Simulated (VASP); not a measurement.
# Hf2Mg (P6/mmm) in VASP: notebook, part 2 of 2

VASP 6.6.1.

## 3. Single point, PBE

This run uses another cell than the first one, of 18.69 Å³/atom.

INCAR reads:

```
SYSTEM = Hf2Mg
  ALGO = Normal
  EDIFF = 1E-6
  ENCUT = 600
  GGA = PE
  GGA_COMPAT = .False.
  ISIF = 2
  ISMEAR = 0
  LASPH = .True.
  LCHARG = .False.
  LREAL = .False.
  LWAVE = .False.
  NBANDS = 18
  NELM = 120
  PREC = Accurate
  SIGMA = 0.1
```

KPOINTS reads:

```
k-points
0
Gamma
  6 6 6
  0 0 0
```

POSCAR reads:

```
Hf2Mg
1.0
    4.3449632575      0.0000000000      0.0000000000
   -2.1724816287      3.7628485596      0.0000000000
    0.0000000000      0.0000000000      3.4302344955
Mg Hf
1 2
Direct
    0.0000000000      0.0000000000      0.0000000000
    0.3333333333      0.6666666667      0.5000000000
    0.6666666667      0.3333333333      0.5000000000
```

Potentials or basis: VASP PAW PBE potentials, release 64 (Mg, Hf_pv).

The run is started by

```bash
cat potpaw_PBE.64/Mg/POTCAR potpaw_PBE.64/Hf_pv/POTCAR > POTCAR
mpirun -np 1 vasp_std > vasp.out
```

OUTCAR:

```text
SYSTEM = Hf2Mg
   EDIFF = 1E-6
   ENCUT = 600
   GGA = PE
   ISIF = 2
   ISMEAR = 0
   LASPH = .True.
   LREAL = .False.
   NELM = 120
   PREC = Accurate

 ion  position               nearest neighbor table
   1  0.000  0.000  0.000-   2 3.04   3 3.04   2 3.04   3 3.04   3 3.04   3 3.04   2 3.04   2 3.04
                             3 3.04   3 3.04   2 3.04   2 3.04
   2  0.333  0.667  0.500-   3 2.51   3 2.51   3 2.51   1 3.04   1 3.04   1 3.04   1 3.04   1 3.04
                             1 3.04
[... 705 lines left out ...]
  FORCE on cell =-STRESS in cart. coord.  units (eV):
  Direction    XX          YY          ZZ          XY          YZ          ZX
  --------------------------------------------------------------------------------------
  -------------------------------------------------------------------------------------
  Total       13.1620724     13.1620724     -3.3511434      0.0000000     -0.0000000     -0.0000000
  in kB      376.0176221    376.0176222    -95.7363644      0.0000000     -0.0000000     -0.0000000
  external PRESSURE =     218.7662933 kB  Pullay stress =       0.0000000 kB

 VOLUME and BASIS-vectors are now :
 -----------------------------------------------------------------------------
  energy-cutoff  :      600.00
  volume of cell :       56.08
      direct lattice vectors                 reciprocal lattice vectors
     4.344963257  0.000000000  0.000000000     0.230151543  0.132878056  0.000000000
    -2.172481629  3.762848560  0.000000000     0.000000000  0.265756111  0.000000000
     0.000000000  0.000000000  3.430234496     0.000000000  0.000000000  0.291525259

 POSITION                                       TOTAL-FORCE (eV/Angst)
 -----------------------------------------------------------------------------------
      0.00000      0.00000      0.00000         0.000000      0.000000     -0.000000
     -0.00000      2.50857      1.71512        -0.000000      0.000000      0.000000
      2.17248      1.25428      1.71512         0.000000      0.000000     -0.000000
 -----------------------------------------------------------------------------------
    total drift:                                0.000000     -0.000000     -0.000000

  FREE ENERGIE OF THE ION-ELECTRON SYSTEM (eV)
  ---------------------------------------------------
  free  energy   TOTEN  =       -18.2858634222 eV

  energy  without entropy=      -18.2704538708  energy(sigma->0) =      -18.27815865
```

OSZICAR:

```text
N       E                     dE             d eps       ncg     rms          rms(c)
DAV:   1     0.680019146659E+02    0.68002E+02   -0.13257E+04  1072   0.126E+03
DAV:   2    -0.158266340738E+02   -0.83829E+02   -0.81802E+02  1288   0.267E+02
DAV:   3    -0.186442616901E+02   -0.28176E+01   -0.27012E+01  1276   0.319E+01
DAV:   4    -0.186822250739E+02   -0.37963E-01   -0.37660E-01  1240   0.392E+00
DAV:   5    -0.186825984667E+02   -0.37339E-03   -0.37332E-03  1228   0.386E-01    0.537E+01
DAV:   6    -0.183803419110E+02    0.30226E+00   -0.39468E-01  1124   0.339E+00    0.322E+01
DAV:   7    -0.182938842538E+02    0.86458E-01   -0.30119E-01  1192   0.334E+00    0.161E+00
DAV:   8    -0.182859320599E+02    0.79522E-02   -0.47820E-02  1102   0.106E+00    0.305E-01
DAV:   9    -0.182858633319E+02    0.68728E-04   -0.11779E-03  1150   0.221E-01    0.128E-01
DAV:  10    -0.182858625059E+02    0.82593E-06   -0.34259E-05  1282   0.326E-02    0.290E-02
DAV:  11    -0.182858634222E+02   -0.91627E-06   -0.56483E-06  1178   0.124E-02
   1 F= -.18285863E+02 E0= -.18278159E+02  d E =-.154096E-01
```

Run time: 20 s. Hardware: 1 thread of Intel Xeon 8481C, shared host; peak memory 0.2 GiB.

What came out:

```
Free energy            : -18.2859 eV
Pressure               : 21.9 GPa
Band gap on the k mesh : zero (bands 11 and 12 overlap by 1.78 eV)
```

Caveat: the stress differs along the axes, from -10 to 38 GPa; spin-orbit coupling is left out, which moves the levels of the heavy elements.

## 4. Single point, PBE

This run uses another cell than the first one, of 21.72 Å³/atom.

INCAR reads:

```
ALGO = Normal ; EDIFF = 1E-6
ENCUT = 600 ; GGA = PE
GGA_COMPAT = F ; ISIF = 2
ISMEAR = 0 ; LASPH = T
LCHARG = T ; LELF = T
LREAL = F ; LVHAR = T
LWAVE = F ; NBANDS = 18
NELM = 120 ; PREC = Accurate
SIGMA = 0.1
```

KPOINTS reads:

```
k-points
0
Gamma
  6 6 4
```

POSCAR reads:

```
Hf2Mg
1.0
    5.0606999681      0.0000000000      0.0000000000
   -2.5303499841      4.3826947333      0.0000000000
    0.0000000000      0.0000000000      2.9376170146
Mg Hf
1 2
Direct
    0.0000000000      0.0000000000      0.0000000000
    0.3333333333      0.6666666667      0.5000000000
    0.6666666667      0.3333333333      0.5000000000
```

The run is started by

```bash
cat potpaw_PBE.64/Mg/POTCAR potpaw_PBE.64/Hf_pv/POTCAR > POTCAR
mpirun -np 1 vasp_std > vasp.out
```

Run time: 22 s. Hardware: 1 thread of Intel Xeon (Emerald Rapids), shared host; peak memory 0.2 GiB.

It converged, with:

* Free energy: -20.5547 eV
* Pressure: -0.2 GPa
* Band gap on the k mesh: zero (bands 11 and 12 overlap by 0.93 eV)

Stress tensor (GPa, compression positive):
```
-0.12  0.00  0.00
 0.00 -0.12  0.00
 0.00  0.00 -0.22
```

Levels at points of the mesh, in eV from the Fermi level:
```
           k point  band 9  band 10  band 11  band 12  band 13  band 14
(0.00, 0.00, 0.00)   -1.30    -1.30    -0.99     0.39     0.39     3.30
(0.50, 0.00, 0.00)   -2.68    -0.73    -0.56    -0.16     0.34     2.97
(0.00, 0.00, 0.50)   -1.58    -1.20     0.70     0.70     0.98     0.98
(0.50, 0.00, 0.50)   -1.09    -1.04    -0.84     0.33     0.62     2.29
```

Caveat: the k points lie up to 0.53 Å⁻¹ apart, too coarse for converged energies and pressures of a metal; spin-orbit coupling is left out, which moves the levels of the heavy elements.

## 5. Relaxation of cell and atoms, PBE

This run uses another cell than the first one, of 18.69 Å³/atom.

INCAR reads:

```
SYSTEM = Hf2Mg
PREC = Accurate ; ENCUT = 600
EDIFF = 1E-7 ; ISMEAR = 0
SIGMA = 0.1 ; LREAL = .FALSE.
LASPH = .TRUE. ; NELM = 120
ALGO = Normal ; ISIF = 3
LWAVE = .FALSE. ; LCHARG = .FALSE.
GGA = PE ; IBRION = 2
NSW = 90 ; EDIFFG = -0.04
GGA_COMPAT = .FALSE. ; NELMIN = 4
```

KPOINTS reads:

```
Automatic mesh
0
G
  6 6 6
  0 0 0
```

POSCAR reads:

```
Hf2Mg
1.0
    4.3449632575      0.0000000000      0.0000000000
   -2.1724816287      3.7628485596      0.0000000000
    0.0000000000      0.0000000000      3.4302344955
Mg Hf
1 2
Direct
    0.0000000000      0.0000000000      0.0000000000
    0.3333333333      0.6666666667      0.5000000000
    0.6666666667      0.3333333333      0.5000000000
```

The run is started by

```bash
cat potpaw_PBE.64/Mg/POTCAR potpaw_PBE.64/Hf_pv/POTCAR > POTCAR
mpirun -np 1 vasp_std > vasp.out
```

Wall time 3.3 min (1 thread of Intel Xeon 8481C, shared host); peak memory 0.21 GiB.

Results (log left out):

| Item | Value |
| --- | --- |
| Free energy | -20.4030 eV |
| Relaxed volume | 21.93 Å³/atom |
| Relaxed cell | a = 5.062 Å, b = 5.062 Å, c = 2.964 Å, α = 90.00°, β = 90.00°, γ = 120.00° |
| Space group after relaxing (to 0.1 Å) | P6/mmm (No. 191) |
| Energy gained by relaxing | 705.7 meV/atom |
| Ionic steps | 8 |
| Pressure after relaxing | -0.1 GPa |
| Band gap on the k mesh | zero (bands 11 and 12 overlap by 1.03 eV) |

The path:
```tsv
step	energy change (eV)	largest force (eV/Å)	pressure (GPa)	volume (Å³)
1	0.0000	0.0000	21.90	56.08
2	-1.6705	0.0000	-9.43	77.93
3	-1.8233	0.0000	-4.89	71.56
4	-2.1128	0.0000	-0.54	66.19
5	-2.1162	0.0000	0.05	65.69
6	-2.1165	0.0000	0.29	65.50
7	-2.1164	0.0000	0.45	65.38
8	-2.1171	0.0000	-0.06	65.78
```

Final structure:
```
CELL_PARAMETERS angstrom
5.06219 0.00000 0.00000
-2.53109 4.38398 0.00000
0.00000 0.00000 2.96427
ATOMIC_POSITIONS crystal
Mg 0.00000 0.00000 0.00000
Hf 0.33333 0.66667 0.50000
Hf 0.66667 0.33333 0.50000
```

Levels at points of the mesh, in eV from the Fermi level:
```csv
k point,band 7,band 8,band 9,band 10,band 11,band 12,band 13,band 14,band 15
"(0.00, 0.00, 0.00)",-6.91,-1.50,-1.27,-1.27,-0.88,0.40,0.40,3.61,3.61
"(0.50, 0.00, 0.00)",-4.77,-4.39,-2.62,-0.71,-0.50,-0.10,0.36,3.30,3.69
"(0.00, 0.00, 0.50)",-3.38,-1.51,-1.51,-1.24,0.76,0.76,0.94,0.94,2.04
"(0.50, 0.00, 0.50)",-2.58,-2.18,-1.11,-1.09,-0.82,0.28,0.58,2.36,4.27
```

Caveat: the volume moved by over 15 % at a fixed basis, so the end points are rough; spin-orbit coupling is left out, which moves the levels of the heavy elements.

## 6. Relaxation of cell and atoms, PBE

This run uses another cell than the first one, of 21.72 Å³/atom.

INCAR is that of step 5.

KPOINTS is that of step 5.

POSCAR reads:

```
Hf2Mg
1.0
    5.0606999681      0.0000000000      0.0000000000
   -2.5303499841      4.3826947333      0.0000000000
    0.0000000000      0.0000000000      2.9376170146
Mg Hf
1 2
Direct
    0.0000000000      0.0000000000      0.0000000000
    0.3333333333      0.6666666667      0.5000000000
    0.6666666667      0.3333333333      0.5000000000
```

Potentials or basis: VASP PAW PBE potentials, release 64 (Mg, Hf_pv).

The run is started by

```bash
cat potpaw_PBE.64/Mg/POTCAR potpaw_PBE.64/Hf_pv/POTCAR > POTCAR
mpirun -np 1 vasp_std > vasp.out
```

It took 86 s on 1 thread of Intel Xeon (Emerald Rapids), shared host; peak memory 0.22 GiB.

Results (log left out):

| Quantity | Value |
| --- | --- |
| Free energy | -20.4045 eV |
| Relaxed volume | 21.92 Å³/atom |
| Relaxed cell | a = 5.074 Å, b = 5.074 Å, c = 2.948 Å, α = 90.00°, β = 90.00°, γ = 120.00° |
| Space group after relaxing (to 0.1 Å) | P6/mmm (No. 191) |
| Energy gained by relaxing | 0.4 meV/atom |
| Ionic steps | 3 |
| Pressure after relaxing | 0.0 GPa |
| Band gap on the k mesh | zero (bands 11 and 12 overlap by 0.98 eV) |

Stress tensor (GPa, compression positive):
```
-0.09  0.00  0.00
 0.00 -0.09  0.00
 0.00  0.00  0.15
```

The path:
| step | energy change (eV) | largest force (eV/Å) | pressure (GPa) | volume (Å³) |
| --- | --- | --- | --- | --- |
| 1 | 0.0000 | 0.0000 | 0.71 | 65.15 |
| 2 | -0.0010 | 0.0000 | -0.39 | 66.06 |
| 3 | -0.0013 | 0.0000 | -0.01 | 65.75 |

Final structure:
```
Mg Hf
1.0
     5.07422    0.00000    0.00000
    -2.53711    4.39441    0.00000
     0.00000    0.00000    2.94846
Mg Hf
1 2
Direct
  0.00000 0.00000 0.00000
  0.33333 0.66667 0.50000
  0.66667 0.33333 0.50000
```

Levels at points of the mesh, in eV from the Fermi level:
| k point | band 9 | band 10 | band 11 | band 12 | band 13 | band 14 |
| --- | --- | --- | --- | --- | --- | --- |
| (0.00, 0.00, 0.00) | -1.30 | -1.30 | -0.95 | 0.38 | 0.38 | 3.25 |
| (0.50, 0.00, 0.00) | -2.65 | -0.73 | -0.53 | -0.14 | 0.32 | 2.94 |
| (0.00, 0.00, 0.50) | -1.54 | -1.20 | 0.72 | 0.72 | 0.96 | 0.96 |
| (0.50, 0.00, 0.50) | -1.09 | -1.07 | -0.82 | 0.30 | 0.60 | 2.30 |

Caveat: spin-orbit coupling is left out, which moves the levels of the heavy elements.

## 7. Overview

| task | cell | k mesh | gap on the mesh (eV) | pressure (GPa) | relaxed volume (Å³/atom) |
| --- | --- | --- | --- | --- | --- |
| single point | a = 3.870, b = 3.870, c = 4.178 Å, angles 90.0, 90.0, 120.0°, 3 atoms | 6 × 6 × 4 | none | 44.5 | - |
| single point | a = 4.345, b = 4.345, c = 3.430 Å, angles 90.0, 90.0, 120.0°, 3 atoms | 6 × 6 × 6 | none | 21.9 | - |
| single point | a = 5.061, b = 5.061, c = 2.938 Å, angles 90.0, 90.0, 120.0°, 3 atoms | 6 × 6 × 4 | none | -0.2 | - |
| relaxation of cell and atoms | relaxed from a = 4.345, b = 4.345, c = 3.430 Å, angles 90.0, 90.0, 120.0°, 3 atoms | 6 × 6 × 6 | none | -0.1 | 21.93 |
| relaxation of cell and atoms | relaxed from a = 5.061, b = 5.061, c = 2.938 Å, angles 90.0, 90.0, 120.0°, 3 atoms | 6 × 6 × 6 | none | 0.0 | 21.92 |

Alike in all rows: level PBE; potentials or basis VASP PAW PBE potentials, release 64 (Mg, Hf_pv); no spin polarisation; cutoff (eV) 600; smearing gaussian 0.1 eV.

Caveats: some runs use coarse meshes; spin-orbit coupling is left out, which moves the levels of the heavy elements; the stress differs along the axes, from -10 to 38 GPa (at least some runs); the volume moved by over 15 % at a fixed basis, so the end points are rough (at least some runs).

Absolute energies hang on the potentials; compare differences alone.
